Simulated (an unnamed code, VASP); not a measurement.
# One calculation of BAs, two programs

The input INCAR:

```
  ALGO = Normal
  EDIFF = 1E-7
  EDIFFG = -0.04
  ENCUT = 600
  GGA = PE
  IBRION = 2
  ISIF = 3
  ISMEAR = 0
  LASPH = True
  LCHARG = False
  LREAL = Auto
  LWAVE = False
  NELM = 60
  NSW = 90
  PREC = Accurate
  SIGMA = 0.1
```

File KPOINTS:

```
k-points
0
Gamma
  4 4 2
```

The input POSCAR:

```
BAs
1.0
    4.2962674200      0.0000000000      0.0000000000
    0.0000000000      4.2962674200      0.0000000000
    0.0000000000      0.0000000000     12.9815308400
B As
8 8
Direct
    0.4320251100      0.8838957300      0.9385768200
    0.3838957300      0.0679748900      0.1885768200
    0.0679748900      0.3838957300      0.8114231800
    0.8838957300      0.4320251100      0.0614231800
    0.5679748900      0.1161042700      0.4385768200
    0.6161042700      0.9320251100      0.6885768200
    0.9320251100      0.6161042700      0.3114231800
    0.1161042700      0.5679748900      0.5614231800
    0.0679748900      0.6161042700      0.9385768200
    0.1161042700      0.4320251100      0.1885768200
    0.4320251100      0.1161042700      0.8114231800
    0.6161042700      0.0679748900      0.0614231800
    0.9320251100      0.3838957300      0.4385768200
    0.8838957300      0.5679748900      0.6885768200
    0.5679748900      0.8838957300      0.3114231800
    0.3838957300      0.9320251100      0.5614231800
```

Input for the unnamed code:

```yaml
crystal:
  lattice:
    - [4.29626742, 0.0, 0.0]
    - [0.0, 4.29626742, 0.0]
    - [0.0, 0.0, 12.98153084]
  atoms:
    - { symbol: B, position: [0.43202511, 0.88389573, 0.93857682] }
    - { symbol: B, position: [0.38389573, 0.06797489, 0.18857682] }
    - { symbol: B, position: [0.06797489, 0.38389573, 0.81142318] }
    - { symbol: B, position: [0.88389573, 0.43202511, 0.06142318] }
    - { symbol: B, position: [0.56797489, 0.11610427, 0.43857682] }
    - { symbol: B, position: [0.61610427, 0.93202511, 0.68857682] }
    - { symbol: B, position: [0.93202511, 0.61610427, 0.31142318] }
    - { symbol: B, position: [0.11610427, 0.56797489, 0.56142318] }
    - { symbol: As, position: [0.06797489, 0.61610427, 0.93857682] }
    - { symbol: As, position: [0.11610427, 0.43202511, 0.18857682] }
    - { symbol: As, position: [0.43202511, 0.11610427, 0.81142318] }
    - { symbol: As, position: [0.61610427, 0.06797489, 0.06142318] }
    - { symbol: As, position: [0.93202511, 0.38389573, 0.43857682] }
    - { symbol: As, position: [0.88389573, 0.56797489, 0.68857682] }
    - { symbol: As, position: [0.56797489, 0.88389573, 0.31142318] }
    - { symbol: As, position: [0.38389573, 0.93202511, 0.56142318] }
basis:
  ecutwfc: 420
kpoints:
  mp_grid: { grid: [4, 4, 2] }
hamiltonian:
  xc: pbe
scf:
  occupations: { method: gaussian, width: 0.1 }
  lower_state_search: "off"
output:
  forces: true
  stress: true
  eigenvalues: true
relax:
  adjacent_minimum: "off"
  f_tol: 0.04
  max_steps: 70
  cell: { stress_tol: 0.4 }
```

Alike in both runs: task relaxation of cell and atoms; functional PBE; k mesh 4 × 4 × 2; occupations gaussian, width 0.1 eV; no spin polarisation.

|  | VASP | unnamed code |
| --- | --- | --- |
| version | VASP 6.6.1 | unnamed code |
| potentials or method | VASP PAW PBE potentials, release 64 (B, As) | scalar-relativistic, plane waves, PAW |
| plane-wave cutoff (eV) | 600 | 420 |
| valence electrons in the cell | 64 | 144 |

VASP gave:

- gap on the k mesh at the Fermi level, each at its own relaxed structure (eV): none
- relaxed volume (Å³/atom): 16.78
- relaxed length of the cell vector where the two differ most in proportion (Å): 4.433

**Question.** Estimate the unnamed code's values.

**Answer.** gap on the k mesh at the Fermi level, each at its own relaxed structure (eV): none; relaxed volume (Å³/atom): 16.65; relaxed length of the cell vector where the two differ most in proportion (Å): 4.419.

A gap of «none» marks a metal or a gap that the smearing closes. VASP's potentials hold 64 valence electrons a cell and the unnamed code's 144, so a difference there can come from the potentials and not from the codes.

The k mesh is coarse, so the values compare programs but aren't converged.

Run times:

- unnamed code: 185 s of wall time on 1 thread of an Arm Neoverse V1, started by `dft run input.yaml --threads 1 --pin off --max-ram 2560MiB --backend cpu --events-out ev --progress --plain --runs-dir out`.

Each time is that of a single run on a shared host, so it is rough. The unnamed code's time covers its whole relaxation, of 7 steps. The unnamed code was a development build.
